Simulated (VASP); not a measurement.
# BaTiO3 (Pm-3m) in VASP: single point with PBE

Aim: the single point of BaTiO3 with PBE.

Program: VASP 6.6.1. These are calculated values, not measurements. Logs are shortened: lines on timing, memory, paths and dates and some standing lists are left out, and cuts for length are marked.

**1. The cell of the first run**

It takes space group Pm-3m (No. 221, cubic). The conventional cell has a = 4.019 Å, b = 4.019 Å, c = 4.019 Å, α = 90.00°, β = 90.00°, γ = 90.00°. Ba (site symmetry m-3m) has 12 O at 2.84 Å and 8 Ti at 3.48 Å within 3.7 Å. Within 2.7 Å of Ti (site symmetry m-3m) lie 6 O at 2.01 Å. Within 2.7 Å of O (site symmetry 4/mmm) lie 2 Ti at 2.01 Å.

**2. Single point, PBE**

INCAR

```
SYSTEM = BaTiO3
PREC = Accurate
ENCUT = 600
EDIFF = 1E-6
ISMEAR = 0
SIGMA = 0.02
LREAL = .False.
LASPH = .True.
NELM = 120
ALGO = Normal
ISIF = 2
LWAVE = .False.
LCHARG = .False.
GGA = PE
NBANDS = 28
GGA_COMPAT = .False.
```

KPOINTS

```
Automatic mesh
0
Gamma
  10 10 10
  0 0 0
```

POSCAR

```
BaTiO3
1.0
    4.0192446354      0.0000000000      0.0000000000
    0.0000000000      4.0192446354      0.0000000000
    0.0000000000      0.0000000000      4.0192446354
Ba Ti O
1 1 3
Direct
    0.5000000000      0.5000000000      0.5000000000
    0.0000000000      0.0000000000      0.0000000000
    0.5000000000      0.0000000000      0.0000000000
    0.0000000000      0.5000000000      0.0000000000
    0.0000000000      0.0000000000      0.5000000000
```

Potentials or basis: VASP PAW PBE potentials, release 64 (Ba_sv, Ti_sv, O).

The run is started by

```sh
$ cat potpaw_PBE.64/Ba_sv/POTCAR potpaw_PBE.64/Ti_sv/POTCAR potpaw_PBE.64/O/POTCAR > POTCAR
$ mpirun -np 1 vasp_std > vasp.out
```

OUTCAR:

```text
SYSTEM = BaTiO3
   PREC = Accurate
   ENCUT = 600
   EDIFF = 1E-6
   ISMEAR = 0
   LREAL = .False.
   LASPH = .True.
   NELM = 120
   ISIF = 2
   GGA = PE

 ion  position               nearest neighbor table
   1  0.500  0.500  0.500-   3 2.84   4 2.84   5 2.84   3 2.84   4 2.84   3 2.84   5 2.84   3 2.84
                             4 2.84   5 2.84   4 2.84   5 2.84   2 3.48   2 3.48   2 3.48   2 3.48
   2  0.000  0.000  0.000-   3 2.01   4 2.01   5 2.01   5 2.01   4 2.01   3 2.01   1 3.48   1 3.48
                             1 3.48   1 3.48   1 3.48   1 3.48   1 3.48   1 3.48
   3  0.500  0.000  0.000-   2 2.01   2 2.01   1 2.84   1 2.84   1 2.84   1 2.84
   4  0.000  0.500  0.000-   2 2.01   2 2.01   1 2.84   1 2.84   1 2.84   1 2.84
   5  0.000  0.000  0.500-   2 2.01   2 2.01   1 2.84   1 2.84   1 2.84   1 2.84

  LATTYP: Found a simple cubic cell.
 ALAT       =     4.0192446354

  Lattice vectors:

 A1 = (   4.0192446354,   0.0000000000,   0.0000000000)
 A2 = (   0.0000000000,   4.0192446354,   0.0000000000)
 A3 = (   0.0000000000,   0.0000000000,   4.0192446354)

Analysis of symmetry for initial positions (statically):
=====================================================================
 Subroutine PRICEL returns:
 Original cell was already a primitive cell.

 Routine SETGRP: Setting up the symmetry group for a
 simple cubic supercell.

 Subroutine GETGRP returns: Found 48 space group operations
 (whereof 48 operations were pure point group operations)
 out of a pool of 48 trial point group operations.

The static configuration has the point symmetry O_h .

Analysis of symmetry for dynamics (positions and initial velocities):
=====================================================================
 Subroutine PRICEL returns:
 Original cell was already a primitive cell.

 Routine SETGRP: Setting up the symmetry group for a
 simple cubic supercell.

 Subroutine GETGRP returns: Found 48 space group operations
 (whereof 48 operations were pure point group operations)
 out of a pool of 48 trial point group operations.

The dynamic configuration has the point symmetry O_h .

 Subroutine INISYM returns: Found 48 space group operations
 (whereof 48 operations are pure point group operations),
 and found     1 'primitive' translations

----------------------------------------------------------------------------------------

                                     Primitive cell

[... 96 lines left out ...]
   EDIFF  = 0.1E-05   stopping-criterion for ELM
   LREAL  =      F    real-space projection
   EDIFFG = 0.1E-04   stopping-criterion for IOM
   NSW    =      0    number of steps for IOM
   IBRION =     -1    ionic relax: 0-MD 1-quasi-New 2-CG
   NFREE  =      0    steps in history (QN), initial steepest desc. (CG)
   ISIF   =      2    stress and relaxation
   ISYM   =      2    0-nonsym 1-usesym 2-fastsym
   POTIM  = 0.5000    time-step for ionic-motion
   TEBEG  =    0.0;   TEEND  =   0.0 temperature during run
   PSTRESS=    0.0 pullay stress
   NELECT =      40.0000    total number of electrons
   NUPDOWN=      -1.0000    fix difference up-down
   EMIN   =  10.00;   EMAX   =-10.00  energy-range for DOS
   EFERMI =   0.00;   METHOD = LEGACY
   ISMEAR =     0;   SIGMA  =   0.02  broadening in eV -4-tet -1-fermi 0-gaus
   EFERMI_NEDOS =   21; number of points for ismear=-14 and -15
   IALGO  =     38    algorithm
   IMIX   =      4    mixing-type and parameters
     AMIX     =   0.40;   BMIX     =  1.00
     AMIX_MAG =   1.60;   BMIX_MAG =  1.00
  volume/ion in A,a.u.               =      12.99        87.63
  Fermi-wavevector in a.u.,A,eV,Ry     =   1.392998  2.632384 26.401323  1.940442
  Thomas-Fermi vector in A             =   2.516686
   LORBIT       =      0    0 simple, 1 ext, 2 COOP (PROOUT), +10 PAW based schemes
   GGA     = PE    functional components
   LHFCALC =     F    Hartree Fock is set to
   AEXX    =    0.0000 exact exchange contribution
   IVDW    =     0    specifies the selected vdW correction
   LEPSILON=     F    determine dielectric tensor
   LRPA    =     F    only Hartree local field effects (RPA)
 non-spin polarized calculation
 Gauss-broadening in eV      SIGMA  =   0.02
  energy-cutoff  :      600.00
  volume of cell :       64.93
 maximum number of plane-waves:      2208
   NGX = 17   NGY = 17   NGZ = 17

 number of electron      40.0000005 magnetization

 Free energy of the ion-electron system (eV)
  ---------------------------------------------------
  ext. energy  EPLUGINS =         0.00000000
  ---------------------------------------------------
  free energy    TOTEN  =       -39.98839176 eV

  energy without entropy =      -39.98839176  energy(sigma->0) =      -39.98839176

 E-fermi :   3.9818     XC(G=0): -11.1940

 val. band max:        3.7357624400   @ k =   0.5000   0.5000   0.5000
 cond. band min:       5.4574408333   @ k =   0.0000   0.0000   0.0000
 fundamental gap:      1.7216783933
 Fermi energy:         3.9818145054

 k-point     1 :       0.0000    0.0000    0.0000
  band No.  band energies     occupation
      1     -52.9529      2.00000
      2     -29.1575      2.00000
      3     -29.1575      2.00000
      4     -29.1575      2.00000
      5     -21.1055      2.00000
      6     -13.1286      2.00000
[... 733 lines left out ...]
     27      10.5755      0.00000
     28      12.1757      0.00000

 [... further k-points ...]

------------------------ aborting loop because EDIFF is reached ----------------------------------------

  FORCE on cell =-STRESS in cart. coord.  units (eV):
  Direction    XX          YY          ZZ          XY          YZ          ZX
  --------------------------------------------------------------------------------------
  -------------------------------------------------------------------------------------
  Total        0.6316520      0.6316520      0.6316520     -0.0000000      0.0000000     -0.0000000
  in kB       15.5867339     15.5867339     15.5867339     -0.0000000      0.0000000     -0.0000000
  external PRESSURE =      15.5867339 kB  Pullay stress =       0.0000000 kB

 VOLUME and BASIS-vectors are now :
 -----------------------------------------------------------------------------
  energy-cutoff  :      600.00
  volume of cell :       64.93
      direct lattice vectors                 reciprocal lattice vectors
     4.019244635  0.000000000  0.000000000     0.248802969  0.000000000  0.000000000
     0.000000000  4.019244635  0.000000000     0.000000000  0.248802969  0.000000000
     0.000000000  0.000000000  4.019244635     0.000000000  0.000000000  0.248802969

 POSITION                                       TOTAL-FORCE (eV/Angst)
 -----------------------------------------------------------------------------------
      2.00962      2.00962      2.00962         0.000000      0.000000      0.000000
      0.00000      0.00000      0.00000         0.000000      0.000000      0.000000
      2.00962      0.00000      0.00000         0.000000      0.000000      0.000000
      0.00000      2.00962      0.00000         0.000000      0.000000      0.000000
      0.00000      0.00000      2.00962         0.000000      0.000000      0.000000
 -----------------------------------------------------------------------------------
    total drift:                                0.000000      0.000000     -0.000000

  FREE ENERGIE OF THE ION-ELECTRON SYSTEM (eV)
  ---------------------------------------------------
  free  energy   TOTEN  =       -39.9883917625 eV

  energy  without entropy=      -39.9883917625  energy(sigma->0) =      -39.98839176
```

OSZICAR:

```text
N       E                     dE             d eps       ncg     rms          rms(c)
DAV:   1     0.455502400650E+03    0.45550E+03   -0.22217E+04  3136   0.170E+03
DAV:   2    -0.241964878248E+01   -0.45792E+03   -0.43448E+03  3572   0.442E+02
DAV:   3    -0.485712195251E+02   -0.46152E+02   -0.45661E+02  3644   0.142E+02
DAV:   4    -0.510116937040E+02   -0.24405E+01   -0.24357E+01  4988   0.291E+01
DAV:   5    -0.510504174114E+02   -0.38724E-01   -0.38710E-01  3980   0.361E+00    0.226E+01
DAV:   6    -0.402475811576E+02    0.10803E+02   -0.58279E+01  4428   0.656E+01    0.988E+00
DAV:   7    -0.401609421052E+02    0.86639E-01   -0.10021E+01  4132   0.229E+01    0.648E+00
DAV:   8    -0.399828711423E+02    0.17807E+00   -0.66899E-01  3784   0.706E+00    0.338E+00
DAV:   9    -0.400231385263E+02   -0.40267E-01   -0.37174E-01  4496   0.519E+00    0.171E+00
DAV:  10    -0.399933772080E+02    0.29761E-01   -0.19785E-01  3676   0.452E+00    0.582E-01
DAV:  11    -0.399884093398E+02    0.49679E-02   -0.21717E-02  4212   0.975E-01    0.155E-01
DAV:  12    -0.399886942347E+02   -0.28489E-03   -0.24901E-03  3844   0.463E-01    0.155E-01
DAV:  13    -0.399883912165E+02    0.30302E-03   -0.98104E-04  3780   0.328E-01    0.247E-02
DAV:  14    -0.399883909056E+02    0.31096E-06   -0.34039E-05  3984   0.410E-02    0.122E-02
DAV:  15    -0.399883917625E+02   -0.85693E-06   -0.73778E-06  3780   0.185E-02
   1 F= -.39988392E+02 E0= -.39988392E+02  d E =-.627140E-70
```

Wall time 78 s (1 thread of Intel Xeon (Emerald Rapids), shared host); peak memory 0.26 GiB.

Results:

```
Free energy            : -39.9884 eV
Pressure               : 1.6 GPa
Band gap on the k mesh : 1.72 eV (least direct gap 1.88 eV)
```

Levels at points of the mesh, in eV from the valence-band top:
```csv
k point,band 18,band 19,band 20,band 21,band 22,band 23
"(0.00, 0.00, 0.00)",-0.16,-0.16,-0.16,1.72,1.72,1.72
"(0.50, 0.00, 0.00)",-1.81,-0.71,-0.71,1.87,3.42,3.42
"(0.50, 0.50, 0.00)",-0.88,-0.88,-0.09,3.43,3.43,3.84
"(0.50, 0.50, 0.50)",0.00,0.00,0.00,4.08,4.08,4.08
```

Caveat: spin-orbit coupling is left out, which moves the levels of the heavy elements. A k mesh can miss the band edges.
